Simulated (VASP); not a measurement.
# HfB5C2 (I4/mmm) in VASP: notebook

Runs on HfB5C2. Level: PBE. Tasks: single point.

All numbers are computed with VASP 6.6.1; they aren't measurements. Logs are shortened: lines on timing, memory, paths and dates and some standing lists are left out, and cuts for length are marked.

### Step 1. The cell of the first run

It takes space group I4/mmm (No. 139, tetragonal). Conventional cell: a = 5.269 Å, b = 5.269 Å, c = 5.061 Å, α = 90.00°, β = 90.00°, γ = 90.00°. Within 3.3 Å of Hf (site symmetry 4/mmm) lie 18 B at 2.53 to 3.00 Å and 8 C at 2.92 Å. Within 2.3 Å of B (site symmetry m2m) lie 4 B at 1.62 to 2.29 Å and 2 C at 1.62 Å. Within 2.2 Å of B (site symmetry 4/mmm) lie 4 B at 1.62 Å. Within 2.2 Å of C (site symmetry -4m2) lie 4 B at 1.62 Å.

The cell was generated, and may not be a known phase.

### Step 2. Single point, PBE

INCAR reads:

```
PREC     = Accurate       # precision mode
ENCUT    = 600            # plane-wave cutoff, eV
EDIFF    = 1E-6           # SCF threshold, eV
ISMEAR   = 0              # smearing method
SIGMA    = 0.2            # smearing width, eV
LREAL    = F              # projectors in reciprocal space
LASPH    = T              # aspherical terms in the spheres
NELM     = 120            # most SCF steps
ALGO     = Normal         # electronic algorithm
ISIF     = 2              # what is computed and relaxed
LWAVE    = F              # write WAVECAR
LCHARG   = F              # write CHGCAR
GGA      = PE             # functional
NBANDS   = 26             # bands
GGA_COMPAT= F
```

KPOINTS reads:

```
regular mesh
0
Gamma
  4 4 4
```

POSCAR reads:

```
HfB5C2
1.0
   -2.6347449294      2.6347449294      2.5306856366
    2.6347449294     -2.6347449294      2.5306856366
    2.6347449294      2.6347449294     -2.5306856366
Hf B C
1 5 2
Direct
    0.0000000000      0.0000000000      0.0000000000
    0.5000000000      0.1930974691      0.6930974691
    0.5000000000      0.8069025309      0.3069025309
    0.1930974691      0.5000000000      0.6930974691
    0.8069025309      0.5000000000      0.3069025309
    0.5000000000      0.5000000000      0.0000000000
    0.7500000000      0.2500000000      0.5000000000
    0.2500000000      0.7500000000      0.5000000000
```

Potentials or basis: VASP PAW PBE potentials, release 64 (Hf_pv, B, C).

On the command line:

```bash
$ cat potpaw_PBE.64/Hf_pv/POTCAR potpaw_PBE.64/B/POTCAR potpaw_PBE.64/C/POTCAR > POTCAR
$ mpirun -np 1 vasp_std > vasp.out
```

OUTCAR:

```text
PREC = Accurate
   ENCUT = 600
   EDIFF = 1E-6
   ISMEAR = 0
   LREAL = F
   LASPH = T
   NELM = 120
   ISIF = 2
   GGA = PE

 ion  position               nearest neighbor table
   1  0.000  0.000  0.000-   6 2.53   6 2.53   3 2.82   5 2.82   2 2.82   4 2.82   5 2.82   2 2.82
                             3 2.82   4 2.82   8 2.92   8 2.92   7 2.92   7 2.92   7 2.92   8 2.92
   2  0.500  0.193  0.693-   6 1.62   7 1.62   8 1.62   3 2.04   1 2.82   1 2.82   1 3.00   1 3.00

   3  0.500  0.807  0.307-   6 1.62   7 1.62   8 1.62   2 2.04   1 2.82   1 2.82   1 3.00   1 3.00

   4  0.193  0.500  0.693-   6 1.62   7 1.62   8 1.62   5 2.04   1 2.82   1 2.82   1 3.00   1 3.00

   5  0.807  0.500  0.307-   6 1.62   7 1.62   8 1.62   4 2.04   1 2.82   1 2.82   1 3.00   1 3.00

   6  0.500  0.500  0.000-   2 1.62   3 1.62   4 1.62   5 1.62   1 2.53   1 2.53
   7  0.750  0.250  0.500-   2 1.62   3 1.62   4 1.62   5 1.62   1 2.92   1 2.92   1 2.92   1 2.92

   8  0.250  0.750  0.500-   2 1.62   3 1.62   4 1.62   5 1.62   1 2.92   1 2.92   1 2.92   1 2.92

  LATTYP: Found a body centered tetragonal cell.
 ALAT       =     5.2694898588
 C/A-ratio  =     0.9605049841

  Lattice vectors:

 A1 = (  -2.6347449294,   2.6347449294,   2.5306856366)
 A2 = (   2.6347449294,  -2.6347449294,   2.5306856366)
 A3 = (   2.6347449294,   2.6347449294,  -2.5306856366)

Analysis of symmetry for initial positions (statically):
=====================================================================
 Subroutine PRICEL returns:
 Original cell was already a primitive cell.

 Routine SETGRP: Setting up the symmetry group for a
 body centered tetragonal supercell.

 Subroutine GETGRP returns: Found 16 space group operations
 (whereof 16 operations were pure point group operations)
 out of a pool of 16 trial point group operations.

The static configuration has the point symmetry D_4h.

Analysis of symmetry for dynamics (positions and initial velocities):
=====================================================================
 Subroutine PRICEL returns:
 Original cell was already a primitive cell.

 Routine SETGRP: Setting up the symmetry group for a
 body centered tetragonal supercell.

 Subroutine GETGRP returns: Found 16 space group operations
 (whereof 16 operations were pure point group operations)
 out of a pool of 16 trial point group operations.

The dynamic configuration has the point symmetry D_4h.

 Subroutine INISYM returns: Found 16 space group operations
 (whereof 16 operations are pure point group operations),
 and found     1 'primitive' translations

----------------------------------------------------------------------------------------

                                     Primitive cell

  volume of cell :      70.2709

  direct lattice vectors                    reciprocal lattice vectors
    -2.634744929  2.634744929  2.530685637     0.000000000  0.189771691  0.197574915
     2.634744929 -2.634744929  2.530685637     0.189771691  0.000000000  0.197574915
     2.634744929  2.634744929 -2.530685637     0.189771691  0.189771691  0.000000000

  length of vectors
     4.504234838  4.504234838  4.504234838     0.273950984  0.273950984  0.268377699

  position of ions in fractional coordinates (direct lattice)
     0.000000000  0.000000000  0.000000000
     0.500000000  0.193097469  0.693097469
     0.500000000  0.806902531  0.306902531
     0.193097469  0.500000000  0.693097469
     0.806902531  0.500000000  0.306902531
     0.500000000  0.500000000  0.000000000
     0.750000000  0.250000000  0.500000000
     0.250000000  0.750000000  0.500000000

  ion indices of the primitive-cell ions
   primitive index   ion index
                 1           1
                 2           2
                 3           3
                 4           4
                 5           5
                 6           6
                 7           7
                 8           8

----------------------------------------------------------------------------------------

 KPOINTS: regular mesh

Automatic generation of k-mesh.
 Grid dimensions read from file:
 generate k-points for:    4    4    4

 Generating k-lattice:

  Cartesian coordinates                     Fractional coordinates (reciprocal lattice)
     0.000000000  0.047442923  0.049393729     0.250000000  0.000000000  0.000000000
     0.047442923  0.000000000  0.049393729     0.000000000  0.250000000  0.000000000
     0.047442923  0.047442923  0.000000000     0.000000000  0.000000000  0.250000000

  Length of vectors
     0.068487746  0.068487746  0.067094425

  Shift w.r.t. Gamma in fractional coordinates (k-lattice)
     0.000000000  0.000000000  0.000000000

 Subroutine IBZKPT returns following result:
 ===========================================

 Found     13 irreducible k-points:

 Following reciprocal coordinates:
            Coordinates               Weight
  0.000000  0.000000  0.000000      1.000000
  0.250000  0.000000  0.000000      8.000000
  0.500000  0.000000  0.000000      4.000000
  0.250000  0.250000  0.000000      8.000000
  0.500000  0.250000  0.000000     16.000000
 -0.250000  0.250000  0.000000      4.000000
  0.500000  0.500000  0.000000      2.000000
  0.250000  0.250000  0.250000      2.000000
 -0.250000  0.250000  0.250000      4.000000
  0.500000  0.500000  0.250000      4.000000
 -0.250000  0.500000  0.250000      8.000000
 -0.250000 -0.250000  0.250000      2.000000
  0.500000  0.500000  0.500000      1.000000
   k-points           NKPTS =     13   k-points in BZ     NKDIM =     13   number of bands    NBANDS=     26
   number of dos      NEDOS =    301   number of ions     NIONS =      8
   total plane-waves  NPLWV =  46656
   dimension x,y,z NGX =    36 NGY =   36 NGZ =   36
   dimension x,y,z NGXF=    72 NGYF=   72 NGZF=   72
   ions per type =               1   5   2
   NGX,Y,Z   is equivalent  to a cutoff of  13.29, 13.29, 13.29 a.u.
   NGXF,Y,Z  is equivalent  to a cutoff of  26.57, 26.57, 26.57 a.u.
 SYSTEM =  unknown system
   PREC   = accura    normal or accurate (medium, high low for compatibility)
   ISTART =      0    job   : 0-new  1-cont  2-samecut
   ICHARG =      2    charge: 1-file 2-atom 10-const
   ISPIN  =      1    spin polarized calculation?
   LNONCOLLINEAR =      F non collinear calculations
   LSORBIT =      F    spin-orbit coupling
   LASPH  =      T    aspherical Exc in radial PAW
   ENCUT  =  600.0 eV  44.10 Ry    6.64 a.u.   9.00  9.00  9.00*2*pi/ulx,y,z
   NELM   =    120;   NELMIN=  2; NELMDL= -5     # of ELM steps
   EDIFF  = 0.1E-05   stopping-criterion for ELM
   LREAL  =      F    real-space projection
   EDIFFG = 0.1E-04   stopping-criterion for IOM
   NSW    =      0    number of steps for IOM
   IBRION =     -1    ionic relax: 0-MD 1-quasi-New 2-CG
   NFREE  =      0    steps in history (QN), initial steepest desc. (CG)
   ISIF   =      2    stress and relaxation
   ISYM   =      2    0-nonsym 1-usesym 2-fastsym
   POTIM  = 0.5000    time-step for ionic-motion
   TEBEG  =    0.0;   TEEND  =   0.0 temperature during run
   PSTRESS=    0.0 pullay stress
   NELECT =      33.0000    total number of electrons
   NUPDOWN=      -1.0000    fix difference up-down
   EMIN   =  10.00;   EMAX   =-10.00  energy-range for DOS
   EFERMI =   0.00;   METHOD = LEGACY
   ISMEAR =     0;   SIGMA  =   0.20  broadening in eV -4-tet -1-fermi 0-gaus
   EFERMI_NEDOS =   21; number of points for ismear=-14 and -15
   IALGO  =     38    algorithm
   IMIX   =      4    mixing-type and parameters
     AMIX     =   0.40;   BMIX     =  1.00
     AMIX_MAG =   1.60;   BMIX_MAG =  1.00
  volume/ion in A,a.u.               =       8.78        59.28
  Fermi-wavevector in a.u.,A,eV,Ry     =   1.272490  2.404657 22.030971  1.619231
  Thomas-Fermi vector in A             =   2.405365
   LORBIT       =      0    0 simple, 1 ext, 2 COOP (PROOUT), +10 PAW based schemes
   GGA     = PE    functional components
   LHFCALC =     F    Hartree Fock is set to
   AEXX    =    0.0000 exact exchange contribution
   IVDW    =     0    specifies the selected vdW correction
   LEPSILON=     F    determine dielectric tensor
   LRPA    =     F    only Hartree local field effects (RPA)
 non-spin polarized calculation
 Gauss-broadening in eV      SIGMA  =   0.20
  energy-cutoff  :      600.00
  volume of cell :       70.27
 maximum number of plane-waves:      2366
   NGX = 17   NGY = 17   NGZ = 17

 number of electron      32.9999999 magnetization

 Free energy of the ion-electron system (eV)
  ---------------------------------------------------
  ext. energy  EPLUGINS =         0.00000000
  ---------------------------------------------------
  free energy    TOTEN  =       -57.89341774 eV

  energy without entropy =      -57.81131350  energy(sigma->0) =      -57.85236562

 E-fermi :   7.2245     XC(G=0): -11.7964

 val. band max:        7.2164736553   @ k =   0.5000   0.2500   0.0000
 cond. band min:       7.2779706823   @ k =  -0.2500   0.2500   0.2500
 fundamental gap:      0.0614970271
 Fermi energy:         7.2245289054

 k-point     1 :       0.0000    0.0000    0.0000
  band No.  band energies     occupation
      1     -25.3206      2.00000
      2     -25.2857      2.00000
      3     -25.2857      2.00000
      4      -9.7692      2.00000
      5      -4.5953      2.00000
      6      -4.2800      2.00000
[... 18 lines left out ...]
     25      11.6460      0.00000
     26      14.5966      0.00000

 k-point     2 :       0.2500    0.0000    0.0000
  band No.  band energies     occupation
      1     -25.3251      2.00000
      2     -25.2896      2.00000
      3     -25.2886      2.00000
      4      -9.2925      2.00000
      5      -6.3973      2.00000
      6      -3.8897      2.00000
[... 18 lines left out ...]
     25      12.5877      0.00000
[... 289 lines left out ...]
     25      13.6063      0.00000
     26      15.5473      0.00000

 k-point    13 :       0.5000    0.5000    0.5000
  band No.  band energies     occupation
      1     -25.3322      2.00000
      2     -25.2982      2.00000
      3     -25.2982      2.00000
      4      -8.6517      2.00000
      5      -5.6277      2.00000
      6      -5.4166      2.00000
[... 18 lines left out ...]
     25      11.0605      0.00000
     26      12.8357      0.00000

------------------------ aborting loop because EDIFF is reached ----------------------------------------

  FORCE on cell =-STRESS in cart. coord.  units (eV):
  Direction    XX          YY          ZZ          XY          YZ          ZX
  --------------------------------------------------------------------------------------
  -------------------------------------------------------------------------------------
  Total       -0.3283515     -0.3283515     -0.3683906      0.0000000     -0.0000000     -0.0000000
  in kB       -7.4864210     -7.4864210     -8.3993143      0.0000000     -0.0000000     -0.0000000
  external PRESSURE =      -7.7907188 kB  Pullay stress =       0.0000000 kB

 VOLUME and BASIS-vectors are now :
 -----------------------------------------------------------------------------
  energy-cutoff  :      600.00
  volume of cell :       70.27
      direct lattice vectors                 reciprocal lattice vectors
    -2.634744929  2.634744929  2.530685637     0.000000000  0.189771691  0.197574915
     2.634744929 -2.634744929  2.530685637     0.189771691  0.000000000  0.197574915
     2.634744929  2.634744929 -2.530685637     0.189771691  0.189771691  0.000000000

 POSITION                                       TOTAL-FORCE (eV/Angst)
 -----------------------------------------------------------------------------------
      0.00000      0.00000      0.00000         0.000000      0.000000     -0.000000
      1.01753      2.63474      0.00000         0.014867      0.000000      0.000000
      1.61722     -0.00000      2.53069        -0.014867      0.000000     -0.000000
      2.63474      1.01753      0.00000         0.000000      0.014867      0.000000
     -0.00000      1.61722      2.53069         0.000000     -0.014867     -0.000000
      0.00000      0.00000      2.53069         0.000000      0.000000     -0.000000
      0.00000      2.63474      1.26534         0.000000      0.000000      0.000000
      2.63474      0.00000      1.26534         0.000000      0.000000      0.000000
 -----------------------------------------------------------------------------------
    total drift:                               -0.000000      0.000000      0.000000

  FREE ENERGIE OF THE ION-ELECTRON SYSTEM (eV)
  ---------------------------------------------------
  free  energy   TOTEN  =       -57.8934177404 eV

  energy  without entropy=      -57.8113135008  energy(sigma->0) =      -57.85236562
```

Run time: 25 s. Hardware: 1 thread of Intel Xeon 8481C, shared host; peak memory 0.22 GiB.

Results:

```yaml
Free_energy: -57.8934 eV
Pressure: -0.8 GPa
Largest_force: 0.015 eV/Å
Band_gap_on_the_k_mesh: zero (an odd number of electrons rules out a gap without spin polarisation)
```

Forces in eV/Å, atoms in the order of the input:
```
Hf   0.000  0.000  0.000
B    0.015  0.000  0.000
B   -0.015  0.000  0.000
B    0.000  0.015  0.000
B    0.000 -0.015  0.000
B    0.000  0.000  0.000
C    0.000  0.000  0.000
C    0.000  0.000  0.000
```

Stress tensor (GPa, compression positive):
```
-0.75  0.00  0.00
 0.00 -0.75  0.00
 0.00  0.00 -0.84
```

Levels at points of the mesh, in eV from the Fermi level:
| k point | band 14 | band 15 | band 16 | band 17 | band 18 | band 19 |
| --- | --- | --- | --- | --- | --- | --- |
| (0.00, 0.00, 0.00) | -4.71 | -4.51 | -0.43 | 0.28 | 1.16 | 1.71 |
| (0.50, 0.00, 0.00) | -2.88 | -2.19 | -1.10 | -0.36 | 0.35 | 1.55 |
| (0.50, 0.50, 0.00) | -3.32 | -2.03 | -0.18 | 0.35 | 0.42 | 1.09 |
| (0.50, 0.50, 0.50) | -2.35 | -2.20 | -1.22 | 0.74 | 1.55 | 1.80 |

Caveat: the k points lie up to 0.43 Å⁻¹ apart, too coarse for converged energies and pressures of a metal; spin-orbit coupling is left out, which moves the levels of the heavy elements; an odd number of electrons without spin polarisation forces a metal; a magnetic or distorted state may lie lower.

### Step 3. Single point, PBE

This run uses another cell than the first one, of 9.28 Å³/atom.

Edit INCAR of step 2 so:

```diff
@@ -11,4 +11,6 @@
 LWAVE    = F              # write WAVECAR
-LCHARG   = F              # write CHGCAR
+LCHARG   = T              # write CHGCAR
 GGA      = PE             # functional
+LELF     = T              # ELF
+LVHAR    = T            
 NBANDS   = 26             # bands
```

KPOINTS reads:

```
regular mesh
0
Gamma
  7 7 7
```

POSCAR reads:

```
HfB5C2
1.0
   -1.5134315580      1.5134315580      8.1036336950
    1.5134315580     -1.5134315580      8.1036336950
    1.5134315580      1.5134315580     -8.1036336950
Hf B C
1 5 2
Direct
    0.5000000000      0.5000000000      0.0000000000
    0.6309262177      0.1309262177      0.5000000000
    0.1309262177      0.6309262177      0.5000000000
    0.8690737823      0.3690737823      0.5000000000
    0.3690737823      0.8690737823      0.5000000000
    0.0000000000      0.0000000000      0.0000000000
    0.1741930748      0.1741930748      0.0000000000
    0.8258069252      0.8258069252      0.0000000000
```

Potentials or basis: VASP PAW PBE potentials, release 64 (Hf_pv, B, C).

On the command line:

```bash
$ cat potpaw_PBE.64/Hf_pv/POTCAR potpaw_PBE.64/B/POTCAR potpaw_PBE.64/C/POTCAR > POTCAR
$ mpirun -np 1 vasp_std > vasp.out
```

It took 10 min on 1 thread of Intel Xeon 8481C, shared host; peak memory 0.73 GiB.

Results (log left out):

- Free energy: -54.3492 eV
- Pressure: 0.5 GPa
- Largest force: 0.046 eV/Å
- Band gap on the k mesh: zero (an odd number of electrons rules out a gap without spin polarisation)

Forces in eV/Å, atoms in the order of the input:
```
Hf   0.000  0.000  0.000
B    0.000  0.000  0.028
B    0.000  0.000  0.028
B    0.000  0.000 -0.028
B    0.000  0.000 -0.028
B    0.000  0.000  0.000
C    0.000  0.000 -0.046
C    0.000  0.000  0.046
```

Stress tensor (GPa, compression positive):
```
0.63 0.00 0.00
0.00 0.63 0.00
0.00 0.00 0.31
```

Levels at points of the mesh, in eV from the Fermi level:
| k point | band 12 | band 13 | band 14 | band 15 | band 16 | band 17 | band 18 | band 19 | band 20 | band 21 |
| --- | --- | --- | --- | --- | --- | --- | --- | --- | --- | --- |
| (0.00, 0.00, 0.00) | -5.13 | -1.73 | -0.62 | 1.58 | 1.95 | 2.21 | 3.16 | 3.16 | 3.16 | 3.25 |

Caveat: spin-orbit coupling is left out, which moves the levels of the heavy elements; an odd number of electrons without spin polarisation forces a metal; a magnetic or distorted state may lie lower.

The gap in the log of VASP goes by the Fermi energy; the results here count the filled bands.